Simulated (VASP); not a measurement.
# FeIBr in VASP: single point with PBE0

Aim: the single point of FeIBr with PBE0.

All numbers are computed with VASP 6.6.1; they aren't measurements. Logs are shortened: lines on timing, memory, paths and dates and some standing lists are left out, and cuts for length are marked.

## (1) The cell of the first run

The cell holds a slab with vacuum, 3 atoms: a = 3.734 Å, b = 3.734 Å, c = 30.040 Å, α = 90.00°, β = 90.00°, γ = 120.00°.

## (2) Single point, PBE0

POSCAR reads:

```
FeIBr
1.0
    3.7341909416      0.0000000000      0.0000000000
   -1.8670954708      3.2339042180      0.0000000000
    0.0000000000      0.0000000000     30.0400842064
Fe Br I
1 1 1
Direct
    0.0000000000      0.0000000000      0.3006199479
    0.3333333333      0.6666666667      0.3450613275
    0.6666666667      0.3333333333      0.2531178029
```

INCAR.step1 reads:

```
SYSTEM = FeIBr
  ALGO = Normal
  DIPOL = 0.5 0.5 0.300
  EDIFF = 1E-5
  ENCUT = 520
  GGA = PE
  IDIPOL = 3
  ISIF = 2
  ISMEAR = 0
  LASPH = .True.
  LCHARG = .False.
  LDIPOL = .True.
  LREAL = .False.
  LWAVE = .True.
  NBANDS = 18
  NELM = 80
  PREC = Accurate
  SIGMA = 0.01
```

INCAR.step2 reads:

```
SYSTEM = FeIBr
  AEXX = 0.25
  ALGO = Normal
  DIPOL = 0.5 0.5 0.300
  EDIFF = 1E-6
  ENCUT = 520
  GGA = PE
  IDIPOL = 3
  ISIF = 2
  ISMEAR = 0
  ISTART = 1
  LASPH = .True.
  LCHARG = .False.
  LDIPOL = .True.
  LHFCALC = .True.
  LREAL = .False.
  LWAVE = .False.
  NBANDS = 18
  NELM = 80
  PREC = Accurate
  PRECFOCK = Normal
  SIGMA = 0.01
```

KPOINTS reads:

```
k-points
0
Gamma
  6 6 1
  0 0 0
```

Potentials or basis: VASP PAW PBE potentials, release 64 (Fe, Br, I).

Run with:

```
$ cat potpaw_PBE.64/Fe/POTCAR potpaw_PBE.64/Br/POTCAR potpaw_PBE.64/I/POTCAR > POTCAR
$ cp INCAR.step1 INCAR
$ mpirun -np 1 vasp_std > vasp.out
$ cp INCAR.step2 INCAR
$ mpirun -np 1 vasp_std > vasp.out
```

OUTCAR:

```text
SYSTEM = FeIBr
   AEXX = 0.25
   EDIFF = 1E-6
   ENCUT = 520
   GGA = PE
   ISIF = 2
   ISMEAR = 0
   ISTART = 1
   LASPH = .True.
   LHFCALC = .True.
   LREAL = .False.
   NELM = 80
   PREC = Accurate
   PRECFOCK = Normal

 ion  position               nearest neighbor table
   1  0.000  0.000  0.301-   2 2.54   2 2.54   2 2.54   3 2.59   3 2.59   3 2.59
   2  0.333  0.667  0.345-   1 2.54   1 2.54   1 2.54
   3  0.667  0.333  0.253-   1 2.59   1 2.59   1 2.59

  LATTYP: Found a hexagonal cell.
 ALAT       =     3.7341909416
 C/A-ratio  =     8.0446031486

  Lattice vectors:

 A1 = (   3.7341909416,   0.0000000000,   0.0000000000)
 A2 = (  -1.8670954708,   3.2339042180,   0.0000000000)
 A3 = (   0.0000000000,   0.0000000000,  30.0400842064)

Analysis of symmetry for initial positions (statically):
=====================================================================
 Subroutine PRICEL returns:
 Original cell was already a primitive cell.

 Routine SETGRP: Setting up the symmetry group for a
 hexagonal supercell.

 Subroutine GETGRP returns: Found  6 space group operations
 (whereof  6 operations were pure point group operations)
 out of a pool of 24 trial point group operations.

The static configuration has the point symmetry C_3v.

Analysis of symmetry for dynamics (positions and initial velocities):
=====================================================================
 Subroutine PRICEL returns:
 Original cell was already a primitive cell.

 Routine SETGRP: Setting up the symmetry group for a
 hexagonal supercell.

 Subroutine GETGRP returns: Found  6 space group operations
 (whereof  6 operations were pure point group operations)
 out of a pool of 24 trial point group operations.

The dynamic configuration has the point symmetry C_3v.

 Subroutine INISYM returns: Found  6 space group operations
 (whereof  6 operations are pure point group operations),
 and found     1 'primitive' translations

----------------------------------------------------------------------------------------

                                     Primitive cell

  volume of cell :     362.7645

  direct lattice vectors                    reciprocal lattice vectors
     3.734190942  0.000000000  0.000000000     0.267795626  0.154611877  0.000000000
    -1.867095471  3.233904218  0.000000000     0.000000000  0.309223753  0.000000000
     0.000000000  0.000000000 30.040084206     0.000000000  0.000000000  0.033288855

  length of vectors
     3.734190942  3.734190942 30.040084206     0.309223753  0.309223753  0.033288855

  position of ions in fractional coordinates (direct lattice)
     0.000000000  0.000000000  0.300619948
     0.333333333  0.666666667  0.345061327
     0.666666667  0.333333333  0.253117803

  ion indices of the primitive-cell ions
   primitive index   ion index
                 1           1
                 2           2
                 3           3

----------------------------------------------------------------------------------------

 KPOINTS: k-points

Automatic generation of k-mesh.
 Grid dimensions read from file:
 generate k-points for:    6    6    1

 Generating k-lattice:

  Cartesian coordinates                     Fractional coordinates (reciprocal lattice)
     0.044632604  0.025768646  0.000000000     0.166666667  0.000000000  0.000000000
     0.000000000  0.051537292  0.000000000     0.000000000  0.166666667  0.000000000
     0.000000000  0.000000000  0.033288855     0.000000000  0.000000000  1.000000000

  Length of vectors
     0.051537292  0.051537292  0.033288855

  Shift w.r.t. Gamma in fractional coordinates (k-lattice)
     0.000000000  0.000000000  0.000000000

 Subroutine IBZKPT returns following result:
 ===========================================

 Found      7 irreducible k-points:

 Following reciprocal coordinates:
            Coordinates               Weight
  0.000000  0.000000  0.000000      1.000000
  0.166667  0.000000  0.000000      6.000000
  0.333333  0.000000  0.000000      6.000000
  0.500000  0.000000  0.000000      3.000000
  0.166667  0.166667  0.000000      6.000000
  0.333333  0.166667  0.000000     12.000000
  0.333333  0.333333  0.000000      2.000000
   k-points           NKPTS =      7   k-points in BZ     NKDIM =     36   number of bands    NBANDS=     18
   number of dos      NEDOS =    301   number of ions     NIONS =      3
   total plane-waves  NPLWV = 175616
   dimension x,y,z NGX =    28 NGY =   28 NGZ =  224
   dimension x,y,z NGXF=    56 NGYF=   56 NGZF=  448
   ions per type =               1   1   1
   NGX,Y,Z   is equivalent  to a cutoff of  12.47, 12.47, 12.40 a.u.
   NGXF,Y,Z  is equivalent  to a cutoff of  24.93, 24.93, 24.79 a.u.
 SYSTEM =  FeIBr
   PREC   = accura    normal or accurate (medium, high low for compatibility)
   ISTART =      1    job   : 0-new  1-cont  2-samecut
   ICHARG =      0    charge: 1-file 2-atom 10-const
   ISPIN  =      1    spin polarized calculation?
   LNONCOLLINEAR =      F non collinear calculations
   LSORBIT =      F    spin-orbit coupling
   LASPH  =      T    aspherical Exc in radial PAW
   ENCUT  =  520.0 eV  38.22 Ry    6.18 a.u.   6.94  6.94 55.85*2*pi/ulx,y,z
   NELM   =     80;   NELMIN=  2; NELMDL=  0     # of ELM steps
   EDIFF  = 0.1E-05   stopping-criterion for ELM
   LREAL  =      F    real-space projection
   EDIFFG = 0.1E-04   stopping-criterion for IOM
   NSW    =      0    number of steps for IOM
   IBRION =     -1    ionic relax: 0-MD 1-quasi-New 2-CG
   NFREE  =      0    steps in history (QN), initial steepest desc. (CG)
   ISIF   =      2    stress and relaxation
   ISYM   =      3    0-nonsym 1-usesym 2-fastsym
   POTIM  = 0.5000    time-step for ionic-motion
   TEBEG  =    0.0;   TEEND  =   0.0 temperature during run
   PSTRESS=    0.0 pullay stress
   NELECT =      22.0000    total number of electrons
   NUPDOWN=      -1.0000    fix difference up-down
   EMIN   =  10.00;   EMAX   =-10.00  energy-range for DOS
   EFERMI =   0.00;   METHOD = LEGACY
   ISMEAR =     0;   SIGMA  =   0.01  broadening in eV -4-tet -1-fermi 0-gaus
   EFERMI_NEDOS =   21; number of points for ismear=-14 and -15
   IALGO  =     38    algorithm
   IMIX   =      1    mixing-type and parameters
     AMIX     =   0.40;   BMIX     =  1.00
     AMIX_MAG =   1.60;   BMIX_MAG =  1.00
  volume/ion in A,a.u.               =     120.92       816.02
  Fermi-wavevector in a.u.,A,eV,Ry     =   0.643192  1.215457  5.628679  0.413696
  Thomas-Fermi vector in A             =   1.710111
   LORBIT       =      0    0 simple, 1 ext, 2 COOP (PROOUT), +10 PAW based schemes
   GGA     = PE    functional components
   LHFCALC =     T    Hartree Fock is set to
   PRECFOCK=normal    Normal, Fast or Accurate (Low or Medium for compatibility)
   ENCUT4O =  -1.0   cutoff for four orbital integrals eV
   NKREDX  =     1    reduce k-point grid by
   NKREDY  =     1    reduce k-point grid by
   NKREDZ  =     1    reduce k-point grid by
   AEXX    =    0.2500 exact exchange contribution
   HFSCREEN=    0.0000 screening length (either q_TF or 0.3 A-1)
   HFSCREENC=   0.0000 screening length for correlation (either q_TF or 0.3 A-1)
   ENCUTFOCK=  -1.0 apply spherical cutoff to Coloumb kernel
   IVDW    =     0    specifies the selected vdW correction
   LEPSILON=     F    determine dielectric tensor
   LRPA    =     F    only Hartree local field effects (RPA)
 non-spin polarized calculation
 Gauss-broadening in eV      SIGMA  =   0.01
  energy-cutoff  :      520.00
  volume of cell :      362.76
 maximum number of plane-waves:      9797
 NGX is ok and might be reduce to    28
  NGX = 24; NGY = 24; NGZ =168

 number of electron      21.9999998 magnetization

 dipolmoment           0.000000      0.000000      0.053822 electrons x Angstroem

 Free energy of the ion-electron system (eV)
  ---------------------------------------------------
  ext. energy  EPLUGINS =         0.00000000
  ---------------------------------------------------
  free energy    TOTEN  =       -18.31186088 eV

  energy without entropy =      -18.31186088  energy(sigma->0) =      -18.31186088

 E-fermi :  -5.1691     XC(G=0):  -1.7355

 val. band max:       -5.2448046496   @ k =   0.1667   0.0000   0.0000
 cond. band min:      -0.7017728626   @ k =   0.3333   0.3333   0.0000
 fundamental gap:      4.5430317870
 Fermi energy:        -5.1691117751

 k-point     1 :       0.0000    0.0000    0.0000
  band No.  band energies     occupation
      1     -21.2237      2.00000
      2     -19.0344      2.00000
      3      -9.8740      2.00000
      4      -7.6979      2.00000
      5      -7.6979      2.00000
      6      -6.3045      2.00000
      7      -5.8803      2.00000
      8      -5.8803      2.00000
      9      -5.5941      2.00000
     10      -5.3075      2.00000
     11      -5.3075      2.00000
     12      -0.1123      0.00000
     13      -0.1123      0.00000
     14       1.2037      0.00000
     15       1.7185      0.00000
     16       1.9906      0.00000
     17       2.3463      0.00000
     18       2.5148      0.00000

 k-point     2 :       0.1667    0.0000    0.0000
  band No.  band energies     occupation
      1     -21.0653      2.00000
      2     -18.8521      2.00000
      3      -9.6287      2.00000
      4      -8.4642      2.00000
      5      -7.6540      2.00000
      6      -7.0932      2.00000
      7      -6.3423      2.00000
      8      -6.0001      2.00000
      9      -5.8360      2.00000
     10      -5.2635      2.00000
     11      -5.2448      2.00000
     12      -0.7004      0.00000
     13      -0.1980      0.00000
     14       1.7249      0.00000
     15       2.1840      0.00000
     16       2.4177      0.00000
     17       2.8584      0.00000
     18       3.0462      0.00000

 k-point     3 :       0.3333    0.0000    0.0000
  band No.  band energies     occupation
      1     -20.7302      2.00000
      2     -18.4152      2.00000
      3      -9.9257      2.00000
      4      -9.2835      2.00000
      5      -8.1637      2.00000
      6      -7.5858      2.00000
      7      -6.8979      2.00000
      8      -6.5768      2.00000
      9      -5.7649      2.00000
     10      -5.4938      2.00000
     11      -5.4531      2.00000
     12      -0.4917      0.00000
     13      -0.2127      0.00000
     14       1.9962      0.00000
     15       2.8592      0.00000
     16       3.2665      0.00000
     17       3.4296      0.00000
     18       3.8763      0.00000

 k-point     4 :       0.5000    0.0000    0.0000
  band No.  band energies     occupation
      1     -20.5530      2.00000
      2     -18.1425      2.00000
      3     -10.7093      2.00000
      4      -9.5536      2.00000
      5      -7.6716      2.00000
      6      -7.5877      2.00000
      7      -7.1755      2.00000
      8      -7.0712      2.00000
      9      -5.7536      2.00000
     10      -5.6832      2.00000
     11      -5.6535      2.00000
     12      -0.1882      0.00000
     13      -0.1158      0.00000
     14       1.6043      0.00000
     15       2.7938      0.00000
     16       3.9630      0.00000
     17       4.3785      0.00000
     18       5.0584      0.00000

 k-point     5 :       0.1667    0.1667    0.0000
  band No.  band energies     occupation
      1     -20.8177      2.00000
      2     -18.5357      2.00000
      3      -9.4231      2.00000
      4      -9.1442      2.00000
      5      -8.2904      2.00000
      6      -7.6987      2.00000
      7      -6.9745      2.00000
      8      -6.1911      2.00000
      9      -5.9299      2.00000
     10      -5.4121      2.00000
     11      -5.2912      2.00000
     12      -0.6818      0.00000
     13      -0.4263      0.00000
     14       2.4646      0.00000
     15       2.9744      0.00000
     16       3.1301      0.00000
     17       3.5274      0.00000
     18       3.6848      0.00000

 k-point     6 :       0.3333    0.1667    0.0000
  band No.  band energies     occupation
      1     -20.5595      2.00000
      2     -18.1426      2.00000
      3     -10.2591      2.00000
      4      -9.4534      2.00000
      5      -8.4601      2.00000
      6      -7.7381      2.00000
      7      -7.4576      2.00000
      8      -6.8180      2.00000
      9      -5.7808      2.00000
     10      -5.7001      2.00000
     11      -5.4419      2.00000
     12      -0.6772      0.00000
     13      -0.1337      0.00000
     14       2.4897      0.00000
     15       3.7711      0.00000
     16       4.2833      0.00000
     17       4.5099      0.00000
     18       4.6657      0.00000

 k-point     7 :       0.3333    0.3333    0.0000
  band No.  band energies     occupation
      1     -20.4771      2.00000
      2     -17.9868      2.00000
      3      -9.9081      2.00000
      4      -9.5793      2.00000
      5      -9.3315      2.00000
      6      -8.0778      2.00000
      7      -7.2674      2.00000
      8      -6.9933      2.00000
      9      -5.9709      2.00000
     10      -5.5768      2.00000
     11      -5.4925      2.00000
     12      -0.7018      0.00000
     13      -0.2557      0.00000
     14       2.8975      0.00000
     15       3.9681      0.00000
     16       4.9817      0.00000
     17       5.6637      0.00000
     18       6.0376      0.00000

------------------------ aborting loop because EDIFF is reached ----------------------------------------

 vacuum level on the upper side and lower side of the slab       (xc-potential included)         0.390        -0.402

  FORCE on cell =-STRESS in cart. coord.  units (eV):
  Direction    XX          YY          ZZ          XY          YZ          ZX
  --------------------------------------------------------------------------------------
  -------------------------------------------------------------------------------------
  Total        0.2933543      0.2933543      0.4782499     -0.0000000      0.0000000      0.0000000
  in kB        1.2956218      1.2956218      2.1122273     -0.0000000      0.0000000      0.0000000
  external PRESSURE =       1.5678236 kB  Pullay stress =       0.0000000 kB

 VOLUME and BASIS-vectors are now :
 -----------------------------------------------------------------------------
  energy-cutoff  :      520.00
  volume of cell :      362.76
      direct lattice vectors                 reciprocal lattice vectors
     3.734190942  0.000000000  0.000000000     0.267795626  0.154611877  0.000000000
    -1.867095471  3.233904218  0.000000000     0.000000000  0.309223753  0.000000000
     0.000000000  0.000000000 30.040084206     0.000000000  0.000000000  0.033288855

 POSITION                                       TOTAL-FORCE (eV/Angst)
 -----------------------------------------------------------------------------------
      0.00000      0.00000      9.03065        -0.000000      0.000000      0.299340
     -0.00000      2.15594     10.36567         0.000000     -0.000000      0.035842
      1.86710      1.07797      7.60368         0.000000     -0.000000     -0.335182
 -----------------------------------------------------------------------------------
    total drift:                               -0.000001      0.000000     -0.000359

  FREE ENERGIE OF THE ION-ELECTRON SYSTEM (eV)
  ---------------------------------------------------
  free  energy   TOTEN  =       -18.3118608835 eV

  energy  without entropy=      -18.3118608835  energy(sigma->0) =      -18.31186088

 vacuum level on the upper side and lower side of the slab         2.288         1.482
```

It took 47 min on 1 thread of Intel Xeon Platinum 8259CL at 2.50GHz (Skylake/Cascade Lake), shared host; peak memory 0.56 GiB.

Results:

```
Free energy            : -18.3119 eV
Largest force          : 0.335 eV/Å
Band gap on the k mesh : 4.54 eV
```

Forces on the atoms (eV/Å):
```
Fe   0.000  0.000  0.299
Br   0.000  0.000  0.036
I    0.000  0.000 -0.335
```

Levels at points of the mesh, in eV from the valence-band top:
```tsv
k point	band 7	band 8	band 9	band 10	band 11	band 12	band 13	band 14	band 15	band 16
(0.00, 0.00, 0.00)	-0.64	-0.64	-0.35	-0.06	-0.06	5.13	5.13	6.45	6.96	7.24
(0.50, 0.00, 0.00)	-1.93	-1.83	-0.51	-0.44	-0.41	5.06	5.13	6.85	8.04	9.21
```

Caveat: the PAW data sets were made with another functional, which shifts forces and pressure a little; spin-orbit coupling is left out, which moves the levels of the heavy elements; the run has no spin polarisation. Spin polarisation is off, so any magnetic state and its effect on volume and gap are missing.
